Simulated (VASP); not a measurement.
# F (Cm) in VASP: single point with PBEsol

Aim: the single point of F with PBEsol.

All numbers are computed with VASP 6.6.1; they aren't measurements. Logs are shortened: lines on timing, memory, paths and dates and some standing lists are left out, and cuts for length are marked.

### 1 The cell of the first run

It takes space group Cm (No. 8, monoclinic). Conventional cell: a = 6.381 Å, b = 6.377 Å, c = 4.509 Å, α = 90.00°, β = 90.10°, γ = 90.00°. Within 4.1 Å of F (site symmetry 1) lie 8 F at 3.14 to 3.24 Å. Within 4.1 Å of F (site symmetry m) lie 8 F at 3.14 to 3.24 Å.

### 2 Single point, PBEsol

File INCAR:

```
SYSTEM = F
PREC = Accurate
ENCUT = 600
EDIFF = 1E-6
ISMEAR = 1
SIGMA = 0.15
LREAL = .FALSE.
LASPH = .TRUE.
NELM = 120
ALGO = Normal
ISIF = 2
LWAVE = .FALSE.
LCHARG = .TRUE.
GGA = PS
LELF = .TRUE.
LVHAR = .TRUE.
NBANDS = 18
GGA_COMPAT = .FALSE.
```

File KPOINTS:

```
regular mesh
0
G
  4 4 4
  0 0 0
```

File POSCAR:

```
F
1.0
    3.1906970000     -3.1886290000      0.0000000000
    3.1906970000      3.1886290000      0.0000000000
   -0.0081170000      0.0000000000      4.5086170000
F
3
Direct
    0.4984940000      0.0004210000      0.4830970000
    0.4884990000      0.4884990000      0.9869470000
    0.0004210000      0.4984940000      0.4830970000
```

Potentials or basis: VASP PAW PBE potentials, release 64 (F).

Run with:

```sh
$ cat potpaw_PBE.64/F/POTCAR > POTCAR
$ mpirun -np 1 vasp_std > vasp.out
```

OUTCAR:

```text
SYSTEM = F
   PREC = Accurate
   ENCUT = 600
   EDIFF = 1E-6
   ISMEAR = 1
   LREAL = .FALSE.
   LASPH = .TRUE.
   NELM = 120
   ISIF = 2
   GGA = PS

 ion  position               nearest neighbor table
   1  0.498  0.000  0.483-
   2  0.488  0.488  0.987-
   3  0.000  0.498  0.483-

  LATTYP: Found a base centered monoclinic cell.
 ALAT       =     6.3813940000
 B/A-ratio  =     0.9993518658
 C/A-ratio  =     0.7065265531
 COS(beta)  =    -0.0018003274

  Lattice vectors:

 A1 = (   3.1906970000,  -3.1886290000,   0.0000000000)
 A2 = (   3.1906970000,   3.1886290000,   0.0000000000)
 A3 = (  -0.0081170000,   0.0000000000,   4.5086170000)

Analysis of symmetry for initial positions (statically):
=====================================================================
 Subroutine PRICEL returns:
 Original cell was already a primitive cell.

 Routine SETGRP: Setting up the symmetry group for a
 base centered monoclinic supercell.

 Subroutine GETGRP returns: Found  2 space group operations
 (whereof  2 operations were pure point group operations)
 out of a pool of  4 trial point group operations.

The static configuration has the point symmetry C_1h.

Analysis of symmetry for dynamics (positions and initial velocities):
=====================================================================
 Subroutine PRICEL returns:
 Original cell was already a primitive cell.

 Routine SETGRP: Setting up the symmetry group for a
 base centered monoclinic supercell.

 Subroutine GETGRP returns: Found  2 space group operations
 (whereof  2 operations were pure point group operations)
 out of a pool of  4 trial point group operations.

The dynamic configuration has the point symmetry C_1h.

 Subroutine INISYM returns: Found  2 space group operations
 (whereof  2 operations are pure point group operations),
 and found     1 'primitive' translations

----------------------------------------------------------------------------------------

                                     Primitive cell

  volume of cell :      91.7409

  direct lattice vectors                    reciprocal lattice vectors
     3.190697000 -3.188629000  0.000000000     0.156705572 -0.156807205  0.000282122
     3.190697000  3.188629000  0.000000000     0.156705572  0.156807205  0.000282122
    -0.008117000  0.000000000  4.508617000     0.000000000  0.000000000  0.221797505

  length of vectors
     4.510864911  4.510864911  4.508624307     0.221687202  0.221687202  0.221797505

  position of ions in fractional coordinates (direct lattice)
     0.498494000  0.000421000  0.483097000
     0.488499000  0.488499000  0.986947000
     0.000421000  0.498494000  0.483097000

  ion indices of the primitive-cell ions
   primitive index   ion index
                 1           1
                 2           2
                 3           3

----------------------------------------------------------------------------------------

 KPOINTS: regular mesh

Automatic generation of k-mesh.
 Grid dimensions read from file:
 generate k-points for:    4    4    4

 Generating k-lattice:

  Cartesian coordinates                     Fractional coordinates (reciprocal lattice)
     0.039176393 -0.039201801  0.000070530     0.250000000  0.000000000  0.000000000
     0.039176393  0.039201801  0.000070530     0.000000000  0.250000000  0.000000000
     0.000000000  0.000000000  0.055449376     0.000000000  0.000000000  0.250000000

  Length of vectors
     0.055421800  0.055421800  0.055449376

  Shift w.r.t. Gamma in fractional coordinates (k-lattice)
     0.000000000  0.000000000  0.000000000

 Subroutine IBZKPT returns following result:
 ===========================================

 Found     24 irreducible k-points:

 Following reciprocal coordinates:
            Coordinates               Weight
  0.000000  0.000000  0.000000      1.000000
  0.250000 -0.000000 -0.000000      4.000000
  0.500000 -0.000000 -0.000000      2.000000
  0.250000  0.250000 -0.000000      2.000000
  0.500000  0.250000 -0.000000      4.000000
 -0.250000  0.250000  0.000000      2.000000
[... 16 lines left out ...]
 -0.250000  0.250000  0.500000      2.000000
  0.500000  0.500000  0.500000      1.000000
   k-points           NKPTS =     24   k-points in BZ     NKDIM =     24   number of bands    NBANDS=     18
   number of dos      NEDOS =    301   number of ions     NIONS =      3
   total plane-waves  NPLWV =  46656
   dimension x,y,z NGX =    36 NGY =   36 NGZ =   36
   dimension x,y,z NGXF=    72 NGYF=   72 NGZF=   72
   ions per type =               3
   NGX,Y,Z   is equivalent  to a cutoff of  13.27, 13.27, 13.27 a.u.
   NGXF,Y,Z  is equivalent  to a cutoff of  26.54, 26.54, 26.55 a.u.
 SYSTEM =  F
   PREC   = accura    normal or accurate (medium, high low for compatibility)
   ISTART =      0    job   : 0-new  1-cont  2-samecut
   ICHARG =      2    charge: 1-file 2-atom 10-const
   ISPIN  =      1    spin polarized calculation?
   LNONCOLLINEAR =      F non collinear calculations
   LSORBIT =      F    spin-orbit coupling
   LASPH  =      T    aspherical Exc in radial PAW
   ENCUT  =  600.0 eV  44.10 Ry    6.64 a.u.   9.01  9.01  9.00*2*pi/ulx,y,z
   NELM   =    120;   NELMIN=  2; NELMDL= -5     # of ELM steps
   EDIFF  = 0.1E-05   stopping-criterion for ELM
   LREAL  =      F    real-space projection
   EDIFFG = 0.1E-04   stopping-criterion for IOM
   NSW    =      0    number of steps for IOM
   IBRION =     -1    ionic relax: 0-MD 1-quasi-New 2-CG
   NFREE  =      0    steps in history (QN), initial steepest desc. (CG)
   ISIF   =      2    stress and relaxation
   ISYM   =      2    0-nonsym 1-usesym 2-fastsym
   POTIM  = 0.5000    time-step for ionic-motion
   TEBEG  =    0.0;   TEEND  =   0.0 temperature during run
   PSTRESS=    0.0 pullay stress
   NELECT =      21.0000    total number of electrons
   NUPDOWN=      -1.0000    fix difference up-down
   EMIN   =  10.00;   EMAX   =-10.00  energy-range for DOS
   EFERMI =   0.00;   METHOD = LEGACY
   ISMEAR =     1;   SIGMA  =   0.15  broadening in eV -4-tet -1-fermi 0-gaus
   EFERMI_NEDOS =   21; number of points for ismear=-14 and -15
   IALGO  =     38    algorithm
   IMIX   =      4    mixing-type and parameters
     AMIX     =   0.40;   BMIX     =  1.00
     AMIX_MAG =   1.60;   BMIX_MAG =  1.00
  volume/ion in A,a.u.               =      30.58       206.37
  Fermi-wavevector in a.u.,A,eV,Ry     =   1.001445  1.892456 13.645167  1.002891
  Thomas-Fermi vector in A             =   2.133867
   LORBIT       =      0    0 simple, 1 ext, 2 COOP (PROOUT), +10 PAW based schemes
   GGA     = PS    functional components
   LHFCALC =     F    Hartree Fock is set to
   AEXX    =    0.0000 exact exchange contribution
   IVDW    =     0    specifies the selected vdW correction
   LEPSILON=     F    determine dielectric tensor
   LRPA    =     F    only Hartree local field effects (RPA)
 non-spin polarized calculation
 Methfessel and Paxton  Order N= 1 SIGMA  =   0.15
  energy-cutoff  :      600.00
  volume of cell :       91.74
 maximum number of plane-waves:      3112
   NGX = 19   NGY = 19   NGZ = 19

 number of electron      21.0000015 magnetization

 Free energy of the ion-electron system (eV)
  ---------------------------------------------------
  ext. energy  EPLUGINS =         0.00000000
  ---------------------------------------------------
  free energy    TOTEN  =        -0.95842402 eV

  energy without entropy =       -0.88084426  energy(sigma->0) =       -0.93256410

 E-fermi :  -8.8616     XC(G=0):  -5.4061

 val. band max:       -8.8623516221   @ k =   0.2500  -0.0000   0.5000
 cond. band min:      -8.8607126126   @ k =   0.5000  -0.0000   0.2500
 fundamental gap:      0.0016390095
 Fermi energy:        -8.8616112428

 k-point     1 :       0.0000    0.0000    0.0000
  band No.  band energies     occupation
      1     -27.8970      2.00000
      2     -27.7286      2.00000
      3     -27.7284      2.00000
      4      -9.4647      2.00000
      5      -9.4622      2.00000
      6      -9.4614      2.00000
[... 10 lines left out ...]
     17       8.2786      0.00000
     18       8.2842      0.00000

 k-point     2 :       0.2500   -0.0000   -0.0000
  band No.  band energies     occupation
      1     -27.8755      2.00000
      2     -27.7497      2.00000
      3     -27.7278      2.00000
      4      -9.4096      2.00000
      5      -9.4066      2.00000
      6      -9.3943      2.00001
[... 10 lines left out ...]
     17       8.4976      0.00000
     18       8.5033      0.00000

 k-point     3 :       0.5000   -0.0000   -0.0000
  band No.  band energies     occupation
      1     -27.8411      2.00000
      2     -27.7836      2.00000
      3     -27.7272      2.00000
      4      -9.3340      2.00008
      5      -9.3303      2.00009
      6      -9.2138      2.00444
[... 10 lines left out ...]
     17       8.9504      0.00000
     18       8.9681      0.00000

 k-point     4 :       0.2500    0.2500   -0.0000
  band No.  band energies     occupation
      1     -27.8565      2.00000
      2     -27.7555      2.00000
      3     -27.7397      2.00000
      4      -9.4680      2.00000
      5      -9.3525      2.00004
      6      -9.2578      2.00120
[... 375 lines left out ...]
      4      -9.6593      2.00000
      5      -9.4204      2.00000
      6      -9.3193      2.00014
[... 10 lines left out ...]
     17       7.7105      0.00000
     18       8.7491      0.00000

 k-point    23 :      -0.2500    0.2500    0.5000
  band No.  band energies     occupation
      1     -27.8107      2.00000
      2     -27.7836      2.00000
      3     -27.7546      2.00000
      4      -9.5761      2.00000
      5      -9.3525      2.00004
      6      -9.2973      2.00032
[... 10 lines left out ...]
     17       7.0292      0.00000
     18       8.1734      0.00000

 k-point    24 :       0.5000    0.5000    0.5000
  band No.  band energies     occupation
      1     -27.7825      2.00000
      2     -27.7816      2.00000
      3     -27.7812      2.00000
      4      -9.7711      2.00000
      5      -9.4157      2.00000
      6      -9.4141      2.00000
[... 10 lines left out ...]
     17       6.6758      0.00000
     18       7.1180      0.00000

------------------------ aborting loop because EDIFF is reached ----------------------------------------

  FORCE on cell =-STRESS in cart. coord.  units (eV):
  Direction    XX          YY          ZZ          XY          YZ          ZX
  --------------------------------------------------------------------------------------
  -------------------------------------------------------------------------------------
  Total       -1.6160926     -1.6268136     -1.6385363      0.0000000      0.0000000     -0.0028830
  in kB      -28.2236985    -28.4109319    -28.6156599      0.0000000      0.0000000     -0.0503491
  external PRESSURE =     -28.4167634 kB  Pullay stress =       0.0000000 kB

 VOLUME and BASIS-vectors are now :
 -----------------------------------------------------------------------------
  energy-cutoff  :      600.00
  volume of cell :       91.74
      direct lattice vectors                 reciprocal lattice vectors
     3.190697000 -3.188629000  0.000000000     0.156705572 -0.156807205  0.000282122
     3.190697000  3.188629000  0.000000000     0.156705572  0.156807205  0.000282122
    -0.008117000  0.000000000  4.508617000     0.000000000  0.000000000  0.221797505

 POSITION                                       TOTAL-FORCE (eV/Angst)
 -----------------------------------------------------------------------------------
      1.58797     -1.58817      2.17810         0.023903      0.028779     -0.009943
      3.10929      0.00000      4.44977        -0.047807      0.000000      0.019886
      1.58797      1.58817      2.17810         0.023903     -0.028779     -0.009943
 -----------------------------------------------------------------------------------
    total drift:                               -0.000295      0.000000      0.000995

  FREE ENERGIE OF THE ION-ELECTRON SYSTEM (eV)
  ---------------------------------------------------
  free  energy   TOTEN  =        -0.9584240232 eV

  energy  without entropy=       -0.8808442601  energy(sigma->0) =       -0.93256410
```

It took 32 s on 1 thread of AMD EPYC 7R43 (Zen 3), shared host; peak memory 0.16 GiB.

What came out:

```yaml
Free_energy: -0.9584 eV
Pressure: -2.8 GPa
Largest_force: 0.052 eV/Å
Band_gap_on_the_k_mesh: zero (an odd number of electrons rules out a gap without spin polarisation)
```

Forces in eV/Å, atoms in the order of the input:
```
F    0.024  0.029 -0.010
F   -0.048  0.000  0.020
F    0.024 -0.029 -0.010
```

Levels at points of the mesh, in eV from the Fermi level:
| k point | band 7 | band 8 | band 9 | band 10 | band 11 | band 12 | band 13 | band 14 |
| --- | --- | --- | --- | --- | --- | --- | --- | --- |
| (0.00, 0.00, 0.00) | -0.13 | -0.13 | -0.13 | 0.05 | 0.05 | 0.05 | 9.78 | 15.59 |
| (0.50, 0.00, 0.00) | -0.32 | -0.21 | -0.21 | -0.16 | -0.01 | 0.00 | 11.68 | 12.03 |
| (0.50, 0.50, 0.00) | -0.25 | -0.25 | -0.21 | -0.19 | 0.01 | 0.08 | 13.09 | 13.72 |
| (0.00, 0.00, 0.50) | -0.32 | -0.23 | -0.21 | -0.15 | 0.00 | 0.00 | 11.68 | 12.03 |
| (0.50, 0.00, 0.50) | -0.26 | -0.25 | -0.20 | -0.20 | 0.01 | 0.08 | 13.09 | 13.73 |
| (0.50, 0.50, 0.50) | -0.55 | 0.01 | 0.01 | 0.08 | 0.08 | 0.08 | 13.97 | 15.18 |

Caveat: the PAW data sets were made with another functional, which shifts forces and pressure a little; an odd number of electrons without spin polarisation forces a metal; a magnetic or distorted state may lie lower.
